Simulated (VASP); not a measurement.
# RaSe (F-43m) in VASP: notebook

RaSe is run at these levels: PBE; tasks: single point.

Program: VASP 6.6.1. These are calculated values, not measurements. Logs are shortened: lines on timing, memory, paths and dates and some standing lists are left out, and cuts for length are marked.

### 1 The cell of the first run

Symmetry: F-43m, No. 216, cubic system. The conventional cell has a = 7.388 Å, b = 7.388 Å, c = 7.388 Å, α = 90.00°, β = 90.00°, γ = 90.00°. Ra (site symmetry -43m) has 4 Se at 3.20 Å within 4.2 Å. Se (site symmetry -43m) has 4 Ra at 3.20 Å within 4.2 Å.

### 2 Single point, PBE (50.41 Å³/atom)

INCAR

```
ALGO = Normal
EDIFF = 1E-6
ENCUT = 500
GGA = PE
GGA_COMPAT = F
ISIF = 2
ISMEAR = 0
LASPH = T
LCHARG = T
LELF = T
LREAL = F
LVHAR = T
LWAVE = F
NBANDS = 15
NELM = 120
PREC = Accurate
SIGMA = 0.05
```

KPOINTS

```
k-points
0
Gamma
  6 6 6
```

POSCAR

```
RaSe
1.0
    0.0000000000      3.6940926976      3.6940926976
    3.6940926976      0.0000000000      3.6940926976
    3.6940926976      3.6940926976      0.0000000000
Ra Se
1 1
Direct
    0.0000000000      0.0000000000      0.0000000000
    0.2500000000      0.2500000000      0.2500000000
```

Potentials or basis: VASP PAW PBE potentials, release 64 (Ra_sv, Se).

Launch:

```sh
$ cat potpaw_PBE.64/Ra_sv/POTCAR potpaw_PBE.64/Se/POTCAR > POTCAR
$ mpirun -np 1 vasp_std > vasp.out
```

OUTCAR:

```text
EDIFF = 1E-6
   ENCUT = 500
   GGA = PE
   ISIF = 2
   ISMEAR = 0
   LASPH = T
   LREAL = F
   NELM = 120
   PREC = Accurate

 ion  position               nearest neighbor table
   1  0.000  0.000  0.000-   2 3.20   2 3.20   2 3.20   2 3.20
   2  0.250  0.250  0.250-   1 3.20   1 3.20   1 3.20   1 3.20

  LATTYP: Found a face centered cubic cell.
 ALAT       =     7.3881853952

  Lattice vectors:

 A1 = (   0.0000000000,   3.6940926976,   3.6940926976)
 A2 = (   3.6940926976,   0.0000000000,   3.6940926976)
 A3 = (   3.6940926976,   3.6940926976,   0.0000000000)

Analysis of symmetry for initial positions (statically):
=====================================================================
 Subroutine PRICEL returns:
 Original cell was already a primitive cell.

 Routine SETGRP: Setting up the symmetry group for a
 face centered cubic supercell.

 Subroutine GETGRP returns: Found 24 space group operations
 (whereof 24 operations were pure point group operations)
 out of a pool of 48 trial point group operations.

The static configuration has the point symmetry T_d .

Analysis of symmetry for dynamics (positions and initial velocities):
=====================================================================
 Subroutine PRICEL returns:
 Original cell was already a primitive cell.

 Routine SETGRP: Setting up the symmetry group for a
 face centered cubic supercell.

 Subroutine GETGRP returns: Found 24 space group operations
 (whereof 24 operations were pure point group operations)
 out of a pool of 48 trial point group operations.

The dynamic configuration has the point symmetry T_d .

 Subroutine INISYM returns: Found 24 space group operations
 (whereof 24 operations are pure point group operations),
 and found     1 'primitive' translations

----------------------------------------------------------------------------------------

                                     Primitive cell

  volume of cell :     100.8215

  direct lattice vectors                    reciprocal lattice vectors
     0.000000000  3.694092698  3.694092698    -0.135351233  0.135351233  0.135351233
     3.694092698  0.000000000  3.694092698     0.135351233 -0.135351233  0.135351233
     3.694092698  3.694092698  0.000000000     0.135351233  0.135351233 -0.135351233

  length of vectors
     5.224235994  5.224235994  5.224235994     0.234435212  0.234435212  0.234435212

  position of ions in fractional coordinates (direct lattice)
     0.000000000  0.000000000  0.000000000
     0.250000000  0.250000000  0.250000000

  ion indices of the primitive-cell ions
[... 73 lines left out ...]
   ISYM   =      2    0-nonsym 1-usesym 2-fastsym
   POTIM  = 0.5000    time-step for ionic-motion
   TEBEG  =    0.0;   TEEND  =   0.0 temperature during run
   PSTRESS=    0.0 pullay stress
   NELECT =      16.0000    total number of electrons
   NUPDOWN=      -1.0000    fix difference up-down
   EMIN   =  10.00;   EMAX   =-10.00  energy-range for DOS
[... 5 lines left out ...]
     AMIX     =   0.40;   BMIX     =  1.00
     AMIX_MAG =   1.60;   BMIX_MAG =  1.00
  volume/ion in A,a.u.               =      50.41       340.19
  Fermi-wavevector in a.u.,A,eV,Ry     =   0.886333  1.674927 10.688555  0.785587
  Thomas-Fermi vector in A             =   2.007485
   LORBIT       =      0    0 simple, 1 ext, 2 COOP (PROOUT), +10 PAW based schemes
   GGA     = PE    functional components
   LHFCALC =     F    Hartree Fock is set to
   AEXX    =    0.0000 exact exchange contribution
   IVDW    =     0    specifies the selected vdW correction
   LEPSILON=     F    determine dielectric tensor
   LRPA    =     F    only Hartree local field effects (RPA)
 non-spin polarized calculation
 Gauss-broadening in eV      SIGMA  =   0.05
  energy-cutoff  :      500.00
  volume of cell :      100.82
 maximum number of plane-waves:      2637
 NGX is ok and might be reduce to    40
   NGX = 19   NGY = 19   NGZ = 19

 number of electron      15.9999998 magnetization

 Free energy of the ion-electron system (eV)
  ---------------------------------------------------
  ext. energy  EPLUGINS =         0.00000000
  ---------------------------------------------------
  free energy    TOTEN  =        -8.20258409 eV

  energy without entropy =       -8.20258409  energy(sigma->0) =       -8.20258409

 E-fermi :   0.6942     XC(G=0):  -7.1804

 val. band max:        0.4749395465   @ k =  -0.3333   0.5000   0.1667
 cond. band min:       2.5025379954   @ k =   0.0000   0.0000   0.0000
 fundamental gap:      2.0275984489
 Fermi energy:         0.6942056204

 k-point     1 :       0.0000    0.0000    0.0000
  band No.  band energies     occupation
      1     -27.8305      2.00000
      2      -9.9837      2.00000
      3      -9.6046      2.00000
      4      -9.6046      2.00000
      5      -9.6046      2.00000
      6      -0.2403      2.00000
      7      -0.2403      2.00000
      8      -0.2403      2.00000
      9       2.5025      0.00000
     10       5.5239      0.00000
     11       5.5239      0.00000
     12       7.0076      0.00000
     13       7.0076      0.00000
     14       7.0076      0.00000
[... 257 lines left out ...]
      2     -10.9417      2.00000
      3      -9.7561      2.00000
      4      -9.7207      2.00000
      5      -8.4434      2.00000
      6      -0.5588      2.00000
      7       0.1613      2.00000
      8       0.4749      2.00000
      9       3.7715      0.00000
     10       4.7105      0.00000
     11       6.3725      0.00000
     12       6.6337      0.00000
     13       7.7928      0.00000
     14       7.8468      0.00000
     15       8.2581      0.00000

------------------------ aborting loop because EDIFF is reached ----------------------------------------

  FORCE on cell =-STRESS in cart. coord.  units (eV):
  Direction    XX          YY          ZZ          XY          YZ          ZX
  --------------------------------------------------------------------------------------
  -------------------------------------------------------------------------------------
  Total        0.8736718      0.8736718      0.8736718      0.0000000     -0.0000000     -0.0000000
  in kB       13.8837097     13.8837097     13.8837097      0.0000000     -0.0000000     -0.0000000
  external PRESSURE =      13.8837097 kB  Pullay stress =       0.0000000 kB

 VOLUME and BASIS-vectors are now :
 -----------------------------------------------------------------------------
  energy-cutoff  :      500.00
  volume of cell :      100.82
      direct lattice vectors                 reciprocal lattice vectors
     0.000000000  3.694092698  3.694092698    -0.135351233  0.135351233  0.135351233
     3.694092698  0.000000000  3.694092698     0.135351233 -0.135351233  0.135351233
     3.694092698  3.694092698  0.000000000     0.135351233  0.135351233 -0.135351233

 POSITION                                       TOTAL-FORCE (eV/Angst)
 -----------------------------------------------------------------------------------
      0.00000      0.00000      0.00000        -0.000000     -0.000000     -0.000000
      1.84705      1.84705      1.84705         0.000000      0.000000      0.000000
 -----------------------------------------------------------------------------------
    total drift:                                0.000000      0.000000      0.000000

  FREE ENERGIE OF THE ION-ELECTRON SYSTEM (eV)
  ---------------------------------------------------
  free  energy   TOTEN  =        -8.2025840895 eV

  energy  without entropy=       -8.2025840895  energy(sigma->0) =       -8.20258409
```

OSZICAR:

```text
N       E                     dE             d eps       ncg     rms          rms(c)
DAV:   1     0.110988417422E+03    0.11099E+03   -0.56628E+03   480   0.839E+02
DAV:   2     0.280106226861E+01   -0.10819E+03   -0.99348E+02   618   0.180E+02
DAV:   3    -0.871040160651E+01   -0.11511E+02   -0.11428E+02   704   0.634E+01
DAV:   4    -0.900454030730E+01   -0.29414E+00   -0.29394E+00   691   0.123E+01
DAV:   5    -0.901503338997E+01   -0.10493E-01   -0.10493E-01   842   0.172E+00    0.104E+01
DAV:   6    -0.824184491857E+01    0.77319E+00   -0.10169E+00   613   0.460E+00    0.579E+00
DAV:   7    -0.818147137171E+01    0.60374E-01   -0.50711E-01   599   0.323E+00    0.406E+00
DAV:   8    -0.818681443777E+01   -0.53431E-02   -0.33500E-02   753   0.110E+00    0.392E+00
DAV:   9    -0.820148192280E+01   -0.14667E-01   -0.26907E-02   522   0.980E-01    0.181E+00
DAV:  10    -0.820147128257E+01    0.10640E-04   -0.11199E-02   585   0.501E-01    0.159E+00
DAV:  11    -0.820276827470E+01   -0.12970E-02   -0.68934E-03   550   0.527E-01    0.105E+00
DAV:  12    -0.820264530619E+01    0.12297E-03   -0.79209E-04   621   0.186E-01    0.846E-01
DAV:  13    -0.820257618864E+01    0.69118E-04   -0.13449E-03   494   0.211E-01    0.276E-01
DAV:  14    -0.820257842641E+01   -0.22378E-05   -0.14823E-04   627   0.793E-02    0.107E-01
DAV:  15    -0.820257964361E+01   -0.12172E-05   -0.64533E-06   650   0.166E-02    0.105E-01
DAV:  16    -0.820258440209E+01   -0.47585E-05   -0.21425E-05   529   0.258E-02    0.514E-02
DAV:  17    -0.820258408952E+01    0.31257E-06   -0.29893E-06   635   0.105E-02
   1 F= -.82025841E+01 E0= -.82025841E+01  d E =-.893235E-11
```

It took 54 s on 1 thread of Intel Xeon Platinum 8259CL at 2.50GHz (Skylake/Cascade Lake), shared host; peak memory 0.26 GiB.

What came out:

* Free energy: -8.2026 eV
* Pressure: 1.4 GPa
* Band gap on the k mesh: 2.03 eV (least direct gap 2.74 eV)

Caveat: spin-orbit coupling is left out, which moves the levels of the heavy elements.

(Continued in part 2 of 2.)
